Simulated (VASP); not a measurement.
# Si16HC16 (a cell with a defect) in VASP: single point with PBE

Aim: the single point of Si16HC16 (a cell with a defect) with PBE.

Everything below comes from runs of VASP 6.6.1. Logs are shortened: lines on timing, memory, paths and dates and some standing lists are left out, and cuts for length are marked.

## Step 1: The cell of the first run

The cell holds a defect, 33 atoms: a = 6.188 Å, b = 6.188 Å, c = 10.129 Å, α = 90.00°, β = 90.00°, γ = 120.00°.

## Step 2: Single point, PBE

INCAR reads:

```
SYSTEM = Si16HC16
  ALGO = Normal
  EDIFF = 1E-6
  ENCUT = 520
  GGA = PE
  GGA_COMPAT = .FALSE.
  ISIF = 2
  ISMEAR = -1
  LASPH = .TRUE.
  LCHARG = .TRUE.
  LELF = .TRUE.
  LREAL = Auto
  LVHAR = .TRUE.
  LWAVE = .FALSE.
  NBANDS = 86
  NELECT = 130.0
  NELM = 120
  PREC = Accurate
  SIGMA = 0.01
```

KPOINTS reads:

```
Automatic mesh
0
Gamma
  1 1 1
  0.25 0.25 0.25
```

POSCAR reads:

```
Si16HC16
1.0
    6.1882622200      0.0000000600      0.0000000000
   -3.0941311600      5.3591922600      0.0000000000
    0.0000000000      0.0000000000     10.1293014700
Si C H
16 16 1
Direct
    0.3398214385      0.1758335835      0.9369451613
    0.1624061237      0.3343871433      0.4381941848
   -0.0030353051      0.0019678339      0.6886285319
   -0.0007486012     -0.0004041654      0.1865149345
    0.3377261295      0.6489966792      0.9310507766
    0.1629655309      0.8345481508      0.4364150887
   -0.0056909405      0.5066362371      0.6863913588
   -0.0001411881      0.4975714381      0.1857705594
    0.8337629599      0.1650062000      0.9366506692
    0.6626463771      0.3345858617      0.4363339380
    0.4978282754      0.0095768108      0.6813137135
    0.4987049039     -0.0036276045      0.1842482431
    0.8392184918      0.6650345382      0.9414519874
    0.6631610114      0.8354740310      0.4373933398
    0.4865269276      0.5047986412      0.6895049003
    0.5060282794      0.4995650165      0.1929075767
    0.3322607078      0.1657975562      0.7462921330
    0.1660344575      0.3330617570      0.2514650203
   -0.0033677331      0.0001039336      0.5011667404
    0.0036467029      0.0018243420      0.0006751700
    0.3297281327      0.6881014529      0.7397066838
    0.1639113558      0.8321177472      0.2492507511
   -0.0048753925      0.5007472899      0.4994780751
    0.0060499421      0.4983068101      0.0001007967
    0.8317243445      0.1712614337      0.7482067764
    0.6664189836      0.3290227099      0.2517419397
    0.4986689271      0.0036718164      0.4965855755
    0.4982564291     -0.0067064267     -0.0011555585
    0.8238322697      0.6671779584      0.7516905309
    0.6664558893      0.8349832853      0.2517895244
    0.4972382332      0.5018347616      0.5004172316
    0.5224869187      0.5044834814      0.0146271686
    0.3168720388      0.4247235163      0.8545330619
```

Potentials or basis: VASP PAW PBE potentials, release 64 (Si, C, H).

Command:

```console
cat potpaw_PBE.64/Si/POTCAR potpaw_PBE.64/C/POTCAR potpaw_PBE.64/H/POTCAR > POTCAR
mpirun -np 1 vasp_std > vasp.out
```

OUTCAR:

```text
SYSTEM = Si16HC16
   EDIFF = 1E-6
   ENCUT = 520
   GGA = PE
   ISIF = 2
   ISMEAR = -1
   LASPH = .TRUE.
   LREAL = Auto
   NELECT = 130.0
   NELM = 120
   PREC = Accurate

 ion  position               nearest neighbor table
   1  0.340  0.176  0.937-  33 1.82  20 1.91  17 1.93  32 1.93  28 1.93   5 2.94  13 3.06  15 3.07
                             9 3.09  12 3.09   9 3.10   3 3.11   4 3.12  11 3.12  16 3.12  13 3.13
   2  0.162  0.334  0.438-  18 1.89  23 1.89  19 1.90  31 1.90  15 3.08  14 3.09  16 3.09  10 3.09
                             6 3.09   6 3.09  10 3.10   8 3.10   3 3.10  14 3.10   7 3.11   4 3.12
   3  0.997  0.002  0.689-  17 1.89  25 1.89  19 1.90  29 1.90   7 3.06   9 3.06  15 3.07  11 3.08
                             2 3.10  14 3.11  11 3.11   1 3.11   6 3.12  15 3.12   7 3.13  13 3.13
   4  0.999  1.000  0.187-  20 1.88  22 1.89  30 1.90  18 1.90  13 3.06  16 3.07   8 3.08   6 3.08
                            12 3.09   9 3.09  12 3.10   8 3.11  14 3.11  16 3.12   2 3.12   1 3.12
   5  0.338  0.649  0.931-  33 1.54  24 1.91  21 1.96  32 1.96  28 1.97  15 2.91   1 2.94  13 3.06
                             9 3.06   7 3.09   9 3.13  13 3.14
   6  0.163  0.835  0.436-  19 1.90  22 1.90  23 1.90  27 1.90  11 3.06   7 3.08   4 3.08  14 3.09
                            10 3.09   2 3.09   2 3.09  10 3.10  14 3.10   8 3.12   3 3.12  12 3.12
   7  0.994  0.507  0.686-  21 1.88  29 1.89  23 1.89  25 1.90  15 3.05   3 3.06  11 3.07  13 3.08
                             6 3.08   5 3.09  10 3.09   2 3.11  11 3.11   9 3.13   3 3.13  15 3.14
   8  1.000  0.498  0.186-  24 1.88  18 1.89  22 1.90  26 1.91  13 3.04  16 3.06   4 3.08  12 3.09
                             9 3.09   2 3.10  12 3.10   4 3.11   6 3.12  10 3.12  16 3.13
   9  0.834  0.165  0.937-  24 1.90  20 1.90  28 1.91  25 1.91   5 3.06   3 3.06  13 3.08  12 3.08
                             8 3.09   4 3.09   1 3.09   1 3.10  13 3.11   7 3.13   5 3.13
  10  0.663  0.335  0.436-  26 1.87  27 1.88  23 1.89  31 1.90  16 3.01  11 3.03  14 3.09   6 3.09
                             2 3.09   7 3.09   6 3.10   2 3.10  14 3.10   8 3.12  12 3.13
  11  0.498  0.010  0.681-  21 1.82  17 1.85  27 1.87  25 1.91  10 3.03   6 3.06  14 3.07   7 3.07
                             3 3.08  15 3.09  15 3.10   3 3.11   7 3.11   1 3.12
  12  0.499  0.996  0.184-  28 1.88  30 1.89  26 1.91  22 1.91   9 3.08   8 3.09   4 3.09  16 3.09
                             1 3.09  16 3.10   4 3.10  14 3.10   8 3.10   6 3.12  10 3.13
  13  0.839  0.665  0.941-  32 1.85  24 1.88  20 1.90  29 1.92   8 3.04   5 3.06   1 3.06   4 3.06
                             9 3.08   7 3.08  16 3.11   9 3.11   1 3.13   3 3.13   5 3.14
  14  0.663  0.835  0.437-  30 1.88  27 1.88  31 1.90  19 1.90  16 3.06  11 3.07   2 3.09  10 3.09
                             6 3.09   6 3.10  10 3.10   2 3.10  12 3.10  15 3.11   3 3.11   4 3.11
  15  0.487  0.505  0.690-  21 1.89  33 1.90  17 1.91  29 1.91  31 1.92   5 2.91   7 3.05   1 3.07
                             3 3.07   2 3.08  11 3.09  11 3.10  14 3.11   3 3.12   7 3.14
  16  0.506  0.500  0.193-  32 1.81  26 1.87  30 1.89  18 1.92  10 3.01  14 3.06   8 3.06   4 3.07
                            12 3.09   2 3.09  12 3.10  13 3.11   4 3.12   1 3.12   8 3.13
  17  0.332  0.166  0.746-  11 1.85   3 1.89  15 1.91   1 1.93
  18  0.166  0.333  0.251-   2 1.89   8 1.89   4 1.90  16 1.92
  19  0.997  0.000  0.501-   6 1.90   3 1.90  14 1.90   2 1.90
  20  0.004  0.002  0.001-   4 1.88   9 1.90  13 1.90   1 1.91
  21  0.330  0.688  0.740-  11 1.82   7 1.88  15 1.89   5 1.96
  22  0.164  0.832  0.249-   4 1.89   6 1.90   8 1.90  12 1.91
[... 8 lines left out ...]
  31  0.497  0.502  0.500-  10 1.90  14 1.90   2 1.90  15 1.92
  32  0.522  0.504  0.015-  16 1.81  13 1.85   1 1.93   5 1.96
  33  0.317  0.425  0.855-   5 1.54   1 1.82  15 1.90

  LATTYP: Found a hexagonal cell.
 ALAT       =     6.1882622200
 C/A-ratio  =     1.6368571838

  Lattice vectors:

 A1 = (   6.1882622200,   0.0000000600,   0.0000000000)
 A2 = (  -3.0941311600,   5.3591922600,   0.0000000000)
 A3 = (   0.0000000000,   0.0000000000,  10.1293014700)

Analysis of symmetry for initial positions (statically):
=====================================================================
 Subroutine PRICEL returns:
 Original cell was already a primitive cell.

 Routine SETGRP: Setting up the symmetry group for a
 hexagonal supercell.

 Subroutine GETGRP returns: Found  1 space group operations
 (whereof  1 operations were pure point group operations)
 out of a pool of 24 trial point group operations.

The static configuration has the point symmetry C_1 .

Analysis of symmetry for dynamics (positions and initial velocities):
=====================================================================
 Subroutine PRICEL returns:
 Original cell was already a primitive cell.

 Routine SETGRP: Setting up the symmetry group for a
 hexagonal supercell.

 Subroutine GETGRP returns: Found  1 space group operations
 (whereof  1 operations were pure point group operations)
 out of a pool of 24 trial point group operations.

[... 104 lines left out ...]
     0.000000000  0.000000000  0.098723491     0.000000000  0.000000000  1.000000000

  Length of vectors
     0.186595283  0.186595283  0.098723491

  Shift w.r.t. Gamma in fractional coordinates (k-lattice)
     0.250000000  0.250000000  0.250000000

 Subroutine IBZKPT returns following result:
 ===========================================

 Found      6 irreducible k-points:

 Following reciprocal coordinates:
            Coordinates               Weight
  0.250000  0.250000  0.250000      2.000000
 -0.250000  0.500000  0.250000      2.000000
  0.500000  0.250000  0.250000      2.000000
 -0.250000 -0.250000  0.250000      2.000000
  0.250000  0.500000  0.250000      2.000000
  0.500000 -0.250000  0.250000      2.000000
   k-points           NKPTS =      6   k-points in BZ     NKDIM =      6   number of bands    NBANDS=     86
   number of dos      NEDOS =    301   number of ions     NIONS =     33
   total plane-waves  NPLWV = 184320
   dimension x,y,z NGX =    48 NGY =   48 NGZ =   80
   dimension x,y,z NGXF=    96 NGYF=   96 NGZF=  160
   ions per type =              16  16   1
   NGX,Y,Z   is equivalent  to a cutoff of  12.90, 12.90, 13.13 a.u.
   NGXF,Y,Z  is equivalent  to a cutoff of  25.79, 25.79, 26.26 a.u.
 SYSTEM =  Si16HC16
   PREC   = accura    normal or accurate (medium, high low for compatibility)
   ISTART =      0    job   : 0-new  1-cont  2-samecut
   ICHARG =      2    charge: 1-file 2-atom 10-const
   ISPIN  =      1    spin polarized calculation?
   LNONCOLLINEAR =      F non collinear calculations
   LSORBIT =      F    spin-orbit coupling
   LASPH  =      T    aspherical Exc in radial PAW
   ENCUT  =  520.0 eV  38.22 Ry    6.18 a.u.  11.51 11.51 18.83*2*pi/ulx,y,z
   NELM   =    120;   NELMIN=  2; NELMDL= -5     # of ELM steps
   EDIFF  = 0.1E-05   stopping-criterion for ELM
   LREAL  =      T    real-space projection
   EDIFFG = 0.1E-04   stopping-criterion for IOM
   NSW    =      0    number of steps for IOM
   IBRION =     -1    ionic relax: 0-MD 1-quasi-New 2-CG
   NFREE  =      0    steps in history (QN), initial steepest desc. (CG)
   ISIF   =      2    stress and relaxation
   ISYM   =      2    0-nonsym 1-usesym 2-fastsym
   POTIM  = 0.5000    time-step for ionic-motion
   TEBEG  =    0.0;   TEEND  =   0.0 temperature during run
   PSTRESS=    0.0 pullay stress
   NELECT =     130.0000    total number of electrons
   NUPDOWN=      -1.0000    fix difference up-down
   EMIN   =  10.00;   EMAX   =-10.00  energy-range for DOS
   EFERMI =   0.00;   METHOD = LEGACY
   ISMEAR =    -1;   SIGMA  =   0.01  broadening in eV -4-tet -1-fermi 0-gaus
   EFERMI_NEDOS =   21; number of points for ismear=-14 and -15
   IALGO  =     38    algorithm
   IMIX   =      4    mixing-type and parameters
     AMIX     =   0.40;   BMIX     =  1.00
     AMIX_MAG =   1.60;   BMIX_MAG =  1.00
  volume/ion in A,a.u.               =      10.18        68.70
  Fermi-wavevector in a.u.,A,eV,Ry     =   1.192999  2.254441 19.364448  1.423247
  Thomas-Fermi vector in A             =   2.329024
   LORBIT       =      0    0 simple, 1 ext, 2 COOP (PROOUT), +10 PAW based schemes
   GGA     = PE    functional components
   LHFCALC =     F    Hartree Fock is set to
   AEXX    =    0.0000 exact exchange contribution
   IVDW    =     0    specifies the selected vdW correction
   LEPSILON=     F    determine dielectric tensor
   LRPA    =     F    only Hartree local field effects (RPA)
 non-spin polarized calculation
  energy-cutoff  :      520.00
  volume of cell :      335.93
 maximum number of plane-waves:      9026
 NGX is ok and might be reduce to    48

 number of electron     130.0000000 magnetization

 Free energy of the ion-electron system (eV)
  ---------------------------------------------------
  ext. energy  EPLUGINS =         0.00000000
  ---------------------------------------------------
  free energy    TOTEN  =      -237.17450962 eV

  energy without entropy =     -237.17450962  energy(sigma->0) =     -237.17450962

 E-fermi :   9.8795     XC(G=0): -11.3828

 val. band max:        9.5979727943   @ k =   0.2500   0.5000   0.2500
 cond. band min:      11.4798505995   @ k =   0.5000   0.2500   0.2500
 fundamental gap:      1.8818778051
 Fermi energy:         9.8795153704

 k-point     1 :       0.2500    0.2500    0.2500
  band No.  band energies     occupation
      1      -6.6105      2.00000
      2      -6.0073      2.00000
      3      -5.6197      2.00000
      4      -5.5748      2.00000
      5      -5.0738      2.00000
      6      -4.9653      2.00000
[... 469 lines left out ...]
     76      13.5025      0.00000
     77      13.5950      0.00000
 [bands above 77 left out]

------------------------ aborting loop because EDIFF is reached ----------------------------------------

  FORCE on cell =-STRESS in cart. coord.  units (eV):
  Direction    XX          YY          ZZ          XY          YZ          ZX
  --------------------------------------------------------------------------------------
  -------------------------------------------------------------------------------------
  Total        5.8759473      8.1932927     27.6117107     -3.0571292     -0.8772404      2.4753473
  in kB       28.0246974     39.0770265    131.6910780    -14.5806481     -4.1839037     11.8059020
  external PRESSURE =      66.2642673 kB  Pullay stress =       0.0000000 kB

 VOLUME and BASIS-vectors are now :
 -----------------------------------------------------------------------------
  energy-cutoff  :      520.00
  volume of cell :      335.93
      direct lattice vectors                 reciprocal lattice vectors
     6.188262220  0.000000060  0.000000000     0.161596254  0.093297643  0.000000000
    -3.094131160  5.359192260  0.000000000    -0.000000002  0.186595283  0.000000000
     0.000000000  0.000000000 10.129301470     0.000000000  0.000000000  0.098723491

 POSITION                                       TOTAL-FORCE (eV/Angst)
 -----------------------------------------------------------------------------------
      1.55885      0.94233      9.49060        -0.232821      0.344847     -0.122968
     -0.02963      1.79204      4.43860         0.131439     -0.044213     -0.026162
      6.16339      0.01055      6.97533         0.092970     -0.012794     -0.012556
      3.09075      5.35703      1.88927        -0.061796      0.101438     -0.024355
      0.08186      3.47810      9.43089        -0.050195     -0.078889      0.147332
     -1.57373      4.47250      4.42058         0.133051     -0.024504     -0.033851
[... 25 lines left out ...]
      1.67235      2.70362      0.14816         0.132077      0.203237     -0.113370
      0.64674      2.27618      8.65582        -1.536440     -1.572051      0.369866
 -----------------------------------------------------------------------------------
    total drift:                                0.050099      0.001361     -0.007110

  FREE ENERGIE OF THE ION-ELECTRON SYSTEM (eV)
  ---------------------------------------------------
  free  energy   TOTEN  =      -237.1745096245 eV

  energy  without entropy=     -237.1745096245  energy(sigma->0) =     -237.17450962
```

Wall time 4.6 min (1 thread of Intel Xeon 8481C, shared host); peak memory 0.47 GiB.

What came out:

```
Free energy   : -237.1745 eV
Largest force : 2.229 eV/Å
```

Forces on the atoms (eV/Å):
```
Si  -0.233  0.345 -0.123
Si   0.131 -0.044 -0.026
Si   0.093 -0.013 -0.013
Si  -0.062  0.101 -0.024
Si  -0.050 -0.079  0.147
Si   0.133 -0.025 -0.034
Si   0.267  0.003  0.056
Si  -0.065  0.092 -0.007
Si  -0.049  0.096  0.004
Si   0.161 -0.013 -0.013
Si   0.275  0.039 -0.035
Si  -0.117  0.100 -0.096
Si  -0.062  0.242  0.020
Si   0.135 -0.017 -0.034
Si   0.272 -0.154 -0.223
Si  -0.129  0.192 -0.020
C    0.140  0.018 -0.176
C    0.208 -0.018 -0.029
C   -0.048  0.068  0.000
C    0.146  0.063 -0.055
C    0.056  0.082  0.058
C    0.155 -0.039  0.027
C   -0.064  0.103  0.091
C    0.017 -0.034  0.098
C   -0.039  0.041  0.042
C    0.215  0.009  0.007
C   -0.123  0.035 -0.006
C    0.034  0.110  0.059
C   -0.087  0.093  0.048
C    0.154 -0.064  0.043
C   -0.061  0.036 -0.043
C    0.132  0.203 -0.113
H   -1.536 -1.572  0.370
```

Caveat: the k points lie up to 0.59 Å⁻¹ apart; the cell carries a net charge on a neutralising background, which shifts energy and pressure; the cell is charged against a uniform background, so pressure and absolute levels hang on convention.
